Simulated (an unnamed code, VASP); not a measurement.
**TiSi3W: VASP beside the unnamed code**

```
CELL_PARAMETERS angstrom
4.92578 0.00000 0.00000
-2.46289 4.26585 0.00000
0.00000 0.00000 4.86885
ATOMIC_POSITIONS crystal
Ti 0.00000 0.00000 0.50000
Si 0.50000 0.00000 0.50000
Si 0.00000 0.50000 0.50000
Si 0.50000 0.50000 0.50000
W 0.00000 0.00000 0.00000
```

Alike in both runs: task relaxation of cell and atoms; functional PBE; k mesh 6 × 6 × 4; occupations gaussian, width 0.1 eV; no spin polarisation.

|  | VASP | unnamed code |
| --- | --- | --- |
| version | VASP 6.6.1 | unnamed code |
| potentials or method | VASP PAW PBE potentials, release 64 (Ti_sv, Si, W_sv) | scalar-relativistic, plane waves, PAW |
| plane-wave cutoff (eV) | 600 | 420 |
| valence electrons in the cell | 38 | 38 |

VASP gave:

```
gap on the k mesh at the Fermi level, each at its own relaxed structure (eV)  : none
relaxed volume (Å³/atom)                                                      : 19.82
relaxed length of the cell vector where the two differ most in proportion (Å) : 4.652
```

Question: Estimate the unnamed code's values.

Answer: gap on the k mesh at the Fermi level, each at its own relaxed structure (eV): none; relaxed volume (Å³/atom): 19.74; relaxed length of the cell vector where the two differ most in proportion (Å): 4.631.

A gap of «none» marks a metal or a gap that the smearing closes.

Neither program's run includes spin-orbit coupling.

Time and hardware:

|  | VASP | unnamed code |
| --- | --- | --- |
| wall time | not given | 18 s |
| run on | 1 core | 1 thread |
| processor | AMD EPYC 7R13 (Zen 3) | Arm Neoverse V1 |
| launch command | `mpirun -np 1 vasp_std > vasp.out` | `dft run input.yaml --threads 1 --pin off --max-ram 2560MiB --backend cpu --events-out ev --progress --plain --runs-dir out` |

Each run was timed once on a shared host, so it is rough. The unnamed code's time covers its whole relaxation, of 4 steps. The unnamed code was a development build. These times show the scale of the cost.
